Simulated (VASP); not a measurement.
# AlPt (Pm-3m) in VASP: relaxation of cell and atoms with LDA

Aim: the relaxation of cell and atoms of AlPt with LDA.

Everything below comes from runs of VASP 6.6.1. Logs are shortened: lines on timing, memory, paths and dates and some standing lists are left out, and cuts for length are marked.

### 1 The cell of the first run

The structure is cubic, space group Pm-3m (No. 221). Conventional cell: a = 3.090 Å, b = 3.090 Å, c = 3.090 Å, α = 90.00°, β = 90.00°, γ = 90.00°. Al (site symmetry m-3m) has 8 Pt at 2.68 Å and 6 Al at 3.09 Å within 3.5 Å. Pt (site symmetry m-3m) has 8 Al at 2.68 Å and 6 Pt at 3.09 Å within 3.5 Å.

### 2 Relaxation of cell and atoms, LDA

INCAR reads:

```
SYSTEM = AlPt
  PREC = Accurate
  ENCUT = 500
  EDIFF = 1E-7
  ISMEAR = 0
  SIGMA = 0.1
  LREAL = .False.
  LASPH = .True.
  NELM = 120
  ALGO = Normal
  ISIF = 3
  LWAVE = .False.
  LCHARG = .False.
  IBRION = 2
  NSW = 70
  EDIFFG = -0.005
  GGA_COMPAT = .False.
  NELMIN = 4
```

KPOINTS reads:

```
Automatic mesh
0
Gamma
  14 14 14
  0 0 0
```

POSCAR reads:

```
AlPt
1.0
    3.0903019011      0.0000000000      0.0000000000
    0.0000000000      3.0903019011      0.0000000000
    0.0000000000      0.0000000000      3.0903019011
Al Pt
1 1
Direct
    0.0000000000      0.0000000000      0.0000000000
    0.5000000000      0.5000000000      0.5000000000
```

Potentials or basis: VASP PAW LDA potentials, release 64 (Al, Pt).

Run with:

```
$ cat potpaw_LDA.64/Al/POTCAR potpaw_LDA.64/Pt/POTCAR > POTCAR
$ mpirun -np 1 vasp_std > vasp.out
```

OUTCAR:

```text
SYSTEM = AlPt
   PREC = Accurate
   ENCUT = 500
   EDIFF = 1E-7
   ISMEAR = 0
   LREAL = .False.
   LASPH = .True.
   NELM = 120
   ISIF = 3
   IBRION = 2
   NSW = 70
   EDIFFG = -0.005
   NELMIN = 4

 ion  position               nearest neighbor table
   1  0.000  0.000  0.000-   2 2.68   2 2.68   2 2.68   2 2.68   2 2.68   2 2.68   2 2.68   2 2.68

   2  0.500  0.500  0.500-   1 2.68   1 2.68   1 2.68   1 2.68   1 2.68   1 2.68   1 2.68   1 2.68

  LATTYP: Found a simple cubic cell.
 ALAT       =     3.0903019011

  Lattice vectors:

 A1 = (   3.0903019011,   0.0000000000,   0.0000000000)
 A2 = (   0.0000000000,   3.0903019011,   0.0000000000)
 A3 = (   0.0000000000,   0.0000000000,   3.0903019011)

Analysis of symmetry for initial positions (statically):
=====================================================================
 Subroutine PRICEL returns:
 Original cell was already a primitive cell.

 Routine SETGRP: Setting up the symmetry group for a
 simple cubic supercell.

 Subroutine GETGRP returns: Found 48 space group operations
 (whereof 48 operations were pure point group operations)
 out of a pool of 48 trial point group operations.

The static configuration has the point symmetry O_h .

Analysis of symmetry for dynamics (positions and initial velocities):
=====================================================================
 Subroutine PRICEL returns:
 Original cell was already a primitive cell.

 Routine SETGRP: Setting up the symmetry group for a
 simple cubic supercell.

 Subroutine GETGRP returns: Found 48 space group operations
 (whereof 48 operations were pure point group operations)
 out of a pool of 48 trial point group operations.

The dynamic configuration has the point symmetry O_h .

 Subroutine INISYM returns: Found 48 space group operations
 (whereof 48 operations are pure point group operations),
 and found     1 'primitive' translations

----------------------------------------------------------------------------------------

                                     Primitive cell

  volume of cell :      29.5123

  direct lattice vectors                    reciprocal lattice vectors
     3.090301901  0.000000000  0.000000000     0.323592980  0.000000000  0.000000000
     0.000000000  3.090301901  0.000000000     0.000000000  0.323592980  0.000000000
     0.000000000  0.000000000  3.090301901     0.000000000  0.000000000  0.323592980

  length of vectors
     3.090301901  3.090301901  3.090301901     0.323592980  0.323592980  0.323592980

  position of ions in fractional coordinates (direct lattice)
     0.000000000  0.000000000  0.000000000
     0.500000000  0.500000000  0.500000000

  ion indices of the primitive-cell ions
   primitive index   ion index
                 1           1
                 2           2

----------------------------------------------------------------------------------------

 KPOINTS: Automatic mesh

Automatic generation of k-mesh.
 Grid dimensions read from file:
 generate k-points for:   14   14   14

 Generating k-lattice:

  Cartesian coordinates                     Fractional coordinates (reciprocal lattice)
     0.023113784  0.000000000  0.000000000     0.071428571  0.000000000  0.000000000
     0.000000000  0.023113784  0.000000000     0.000000000  0.071428571  0.000000000
     0.000000000  0.000000000  0.023113784     0.000000000  0.000000000  0.071428571

  Length of vectors
     0.023113784  0.023113784  0.023113784

  Shift w.r.t. Gamma in fractional coordinates (k-lattice)
     0.000000000  0.000000000  0.000000000

 Subroutine IBZKPT returns following result:
 ===========================================

 Found    120 irreducible k-points:

 Following reciprocal coordinates:
            Coordinates               Weight
  0.000000  0.000000  0.000000      1.000000
  0.071429  0.000000  0.000000      6.000000
  0.142857  0.000000  0.000000      6.000000
  0.214286  0.000000  0.000000      6.000000
  0.285714  0.000000  0.000000      6.000000
  0.357143  0.000000  0.000000      6.000000
[... 16 lines left out ...]
  0.285714  0.214286  0.000000     24.000000
  0.357143  0.214286  0.000000     24.000000
 [... further k-points ...]
   k-points           NKPTS =    120   k-points in BZ     NKDIM =    120   number of bands    NBANDS=     10
   number of dos      NEDOS =    301   number of ions     NIONS =      2
   total plane-waves  NPLWV =  13824
   dimension x,y,z NGX =    24 NGY =   24 NGZ =   24
   dimension x,y,z NGXF=    48 NGYF=   48 NGZF=   48
   ions per type =               1   1
   NGX,Y,Z   is equivalent  to a cutoff of  12.91, 12.91, 12.91 a.u.
   NGXF,Y,Z  is equivalent  to a cutoff of  25.82, 25.82, 25.82 a.u.
 SYSTEM =  AlPt
   PREC   = accura    normal or accurate (medium, high low for compatibility)
   ISTART =      0    job   : 0-new  1-cont  2-samecut
   ICHARG =      2    charge: 1-file 2-atom 10-const
   ISPIN  =      1    spin polarized calculation?
   LNONCOLLINEAR =      F non collinear calculations
   LSORBIT =      F    spin-orbit coupling
   LASPH  =      T    aspherical Exc in radial PAW
   ENCUT  =  500.0 eV  36.75 Ry    6.06 a.u.   5.63  5.63  5.63*2*pi/ulx,y,z
   NELM   =    120;   NELMIN=  4; NELMDL= -5     # of ELM steps
   EDIFF  = 0.1E-06   stopping-criterion for ELM
   LREAL  =      F    real-space projection
   EDIFFG = -.5E-02   stopping-criterion for IOM
   NSW    =     70    number of steps for IOM
   IBRION =      2    ionic relax: 0-MD 1-quasi-New 2-CG
   NFREE  =      1    steps in history (QN), initial steepest desc. (CG)
   ISIF   =      3    stress and relaxation
   ISYM   =      2    0-nonsym 1-usesym 2-fastsym
   POTIM  = 0.5000    time-step for ionic-motion
   TEBEG  =    0.0;   TEEND  =   0.0 temperature during run
   PSTRESS=    0.0 pullay stress
   NELECT =      13.0000    total number of electrons
   NUPDOWN=      -1.0000    fix difference up-down
   EMIN   =  10.00;   EMAX   =-10.00  energy-range for DOS
   EFERMI =   0.00;   METHOD = LEGACY
   ISMEAR =     0;   SIGMA  =   0.10  broadening in eV -4-tet -1-fermi 0-gaus
   EFERMI_NEDOS =   21; number of points for ismear=-14 and -15
   IALGO  =     38    algorithm
   IMIX   =      4    mixing-type and parameters
     AMIX     =   0.40;   BMIX     =  1.00
     AMIX_MAG =   1.60;   BMIX_MAG =  1.00
  volume/ion in A,a.u.               =      14.76        99.58
  Fermi-wavevector in a.u.,A,eV,Ry     =   1.245628  2.353896 21.110653  1.551589
  Thomas-Fermi vector in A             =   2.379842
   LORBIT       =      0    0 simple, 1 ext, 2 COOP (PROOUT), +10 PAW based schemes
   GGA     = CA    functional components
   LHFCALC =     F    Hartree Fock is set to
   AEXX    =    0.0000 exact exchange contribution
   IVDW    =     0    specifies the selected vdW correction
   LEPSILON=     F    determine dielectric tensor
   LRPA    =     F    only Hartree local field effects (RPA)
 conjugate gradient relaxation of ions
 non-spin polarized calculation
 Gauss-broadening in eV      SIGMA  =   0.10
  energy-cutoff  :      500.00
  volume of cell :       29.51
 maximum number of plane-waves:       768
 NGX is ok and might be reduce to    24

--------------------------------------- Ionic step        1  -------------------------------------------

 number of electron      12.9999997 magnetization

 Free energy of the ion-electron system (eV)
  ---------------------------------------------------
  ext. energy  EPLUGINS =         0.00000000
  ---------------------------------------------------
  free energy    TOTEN  =       -13.55983567 eV

  energy without entropy =      -13.55579409  energy(sigma->0) =      -13.55781488

------------------------ aborting loop because EDIFF is reached ----------------------------------------

  FORCE on cell =-STRESS in cart. coord.  units (eV):
  Direction    XX          YY          ZZ          XY          YZ          ZX
  --------------------------------------------------------------------------------------
  -------------------------------------------------------------------------------------
  Total       -1.6713412     -1.6713412     -1.6713412     -0.0000000      0.0000000      0.0000000
  in kB      -90.7346070    -90.7346070    -90.7346070     -0.0000000      0.0000000      0.0000000
  external PRESSURE =     -90.7346070 kB  Pullay stress =       0.0000000 kB

 VOLUME and BASIS-vectors are now :
 -----------------------------------------------------------------------------
  energy-cutoff  :      500.00
  volume of cell :       29.51
      direct lattice vectors                 reciprocal lattice vectors
     3.090301901  0.000000000  0.000000000     0.323592980  0.000000000  0.000000000
     0.000000000  3.090301901  0.000000000     0.000000000  0.323592980  0.000000000
     0.000000000  0.000000000  3.090301901     0.000000000  0.000000000  0.323592980
[... 73 lines left out ...]
 POSITION                                       TOTAL-FORCE (eV/Angst)
 -----------------------------------------------------------------------------------
      0.00000      0.00000      0.00000        -0.000000      0.000000      0.000000
      1.52120      1.52120      1.52120         0.000000      0.000000      0.000000
 -----------------------------------------------------------------------------------
    total drift:                                0.000000     -0.000000     -0.000000

  FREE ENERGIE OF THE ION-ELECTRON SYSTEM (eV)
  ---------------------------------------------------
  free  energy   TOTEN  =       -13.6007345888 eV

  energy  without entropy=      -13.5964487377  energy(sigma->0) =      -13.59859166

--------------------------------------- Ionic step        4  -------------------------------------------

 number of electron      13.0000000 magnetization

 Free energy of the ion-electron system (eV)
  ---------------------------------------------------
  ext. energy  EPLUGINS =         0.00000000
  ---------------------------------------------------
  free energy    TOTEN  =       -13.60075378 eV

  energy without entropy =      -13.59646521  energy(sigma->0) =      -13.59860950

 E-fermi :  11.3623     XC(G=0): -12.5248

 val. band max:       11.3192305450   @ k =   0.5000   0.5000   0.2857
 cond. band min:      11.3813539809   @ k =   0.5000   0.3571   0.3571
 fundamental gap:      0.0621234359
 Fermi energy:        11.3623447671

 k-point     1 :       0.0000    0.0000    0.0000
  band No.  band energies     occupation
      1      -0.6357      2.00000
      2       5.3834      2.00000
      3       5.3834      2.00000
      4       8.5825      2.00000
      5       8.5825      2.00000
      6       8.5825      2.00000
      7      15.2542      0.00000
      8      15.2542      0.00000
      9      15.2542      0.00000
     10      20.6283      0.00000

 k-point     2 :       0.0714    0.0000    0.0000
  band No.  band energies     occupation
      1      -0.5385      2.00000
      2       5.4113      2.00000
      3       5.4220      2.00000
      4       8.4823      2.00000
      5       8.4823      2.00000
      6       8.5928      2.00000
      7      14.6880      0.00000
      8      15.4340      0.00000
      9      15.4340      0.00000
     10      20.4249      0.00000
[... 274 lines left out ...]
 k-point    24 :       0.3571    0.2143    0.0000
  band No.  band energies     occupation
      1       2.2887      2.00000
      2       5.0596      2.00000
      3       6.3476      2.00000
      4       7.1766      2.00000
      5       7.4132      2.00000
      6       8.1416      2.00000
      7      11.1848      1.98793
      8      14.8878      0.00000
      9      18.1841      0.00000
     10      19.6662      0.00000

 [... further k-points ...]

------------------------ aborting loop because EDIFF is reached ----------------------------------------

  FORCE on cell =-STRESS in cart. coord.  units (eV):
  Direction    XX          YY          ZZ          XY          YZ          ZX
  --------------------------------------------------------------------------------------
  -------------------------------------------------------------------------------------
  Total       -0.0022493     -0.0022493     -0.0022493      0.0000000     -0.0000000      0.0000000
  in kB       -0.1280952     -0.1280952     -0.1280952      0.0000000     -0.0000000      0.0000000
  external PRESSURE =      -0.1280952 kB  Pullay stress =       0.0000000 kB

 VOLUME and BASIS-vectors are now :
 -----------------------------------------------------------------------------
  energy-cutoff  :      500.00
  volume of cell :       28.13
      direct lattice vectors                 reciprocal lattice vectors
     3.041432141 -0.000000000  0.000000000     0.328792475  0.000000000  0.000000000
    -0.000000000  3.041432141 -0.000000000     0.000000000  0.328792475  0.000000000
    -0.000000000  0.000000000  3.041432141    -0.000000000  0.000000000  0.328792475

 POSITION                                       TOTAL-FORCE (eV/Angst)
 -----------------------------------------------------------------------------------
      0.00000      0.00000      0.00000        -0.000000      0.000000      0.000000
      1.52072      1.52072      1.52072         0.000000      0.000000      0.000000
 -----------------------------------------------------------------------------------
    total drift:                                0.000000     -0.000000     -0.000000

  FREE ENERGIE OF THE ION-ELECTRON SYSTEM (eV)
  ---------------------------------------------------
  free  energy   TOTEN  =       -13.6007537846 eV

  energy  without entropy=      -13.5964652105  energy(sigma->0) =      -13.59860950

 reached required accuracy - stopping structural energy minimisation
```

Wall time 34 s (1 thread of Intel Xeon (Emerald Rapids), shared host); peak memory 0.16 GiB.

Results:

- Free energy: -13.6008 eV
- Relaxed volume: 14.07 Å³/atom
- Relaxed cell: a = 3.041 Å, b = 3.041 Å, c = 3.041 Å, α = 90.00°, β = 90.00°, γ = 90.00°
- Space group after relaxing (to 0.1 Å): Pm-3m (No. 221)
- Energy gained by relaxing: 20.5 meV/atom
- Ionic steps: 4
- Pressure after relaxing: 0.0 GPa
- Band gap on the k mesh: zero (an odd number of electrons rules out a gap without spin polarisation)

The path:
```tsv
step	energy change (eV)	largest force (eV/Å)	pressure (GPa)	volume (Å³)
1	0.0000	0.0000	-9.07	29.51
2	0.0733	0.0000	19.22	26.08
3	-0.0409	0.0000	-0.22	28.16
4	-0.0409	0.0000	-0.01	28.13
```

Final structure:
```
Al Pt
1.0
     3.04143    0.00000    0.00000
     0.00000    3.04143    0.00000
     0.00000    0.00000    3.04143
Al Pt
1 1
Direct
  0.00000 0.00000 0.00000
  0.50000 0.50000 0.50000
```

Caveat: spin-orbit coupling is left out, which moves the levels of the heavy elements.

The gap in the log of VASP goes by the Fermi energy; the results here count the filled bands.